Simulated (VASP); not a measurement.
Here is a VASP 6.6.1 calculation.

Contents of INCAR:

```
SYSTEM = Na3Ga
ALGO = Normal
EDIFF = 1E-6
ENCUT = 500
GGA_COMPAT = .FALSE.
ISIF = 2
ISMEAR = -1
LASPH = .TRUE.
LCHARG = .FALSE.
LREAL = .FALSE.
LWAVE = .FALSE.
NBANDS = 25
NELM = 120
PREC = Accurate
SIGMA = 0.1
```

Contents of KPOINTS:

```
k-points
0
G
  5 5 5
  0 0 0
```

File POSCAR:

```
Na3Ga
1.0
    4.5753648450      0.0000000000      0.0000000000
    0.0000000000      4.5753648450      0.0000000000
    0.0000000000      0.0000000000      4.5753648450
Ga Na
1 3
Direct
    0.0000000000      0.0000000000      0.0000000000
    0.5000000000      0.0000000000      0.0000000000
    0.0000000000      0.0000000000      0.5000000000
    0.0000000000      0.5000000000      0.0000000000
```

Potentials or basis: VASP PAW LDA potentials, release 64 (Ga_d, Na_pv).

Launch:

```sh
$ cat potpaw_LDA.64/Ga_d/POTCAR potpaw_LDA.64/Na_pv/POTCAR > POTCAR
$ mpirun -np 1 vasp_std > vasp.out
```

(1) Predict the pressure.

(2) What does it give for the band gap on the k mesh?

Results:

(1) 20.2 GPa.

(2) zero (bands 17 and 18 overlap by 1.59 eV).

Caveat: the cell stands under pressure.

Cost: the LDA single point behind this (4 atoms in its input) took 12 s (wall time) on one MPI rank of Intel Xeon 8481C. The host was shared with other jobs, which can slow a run.
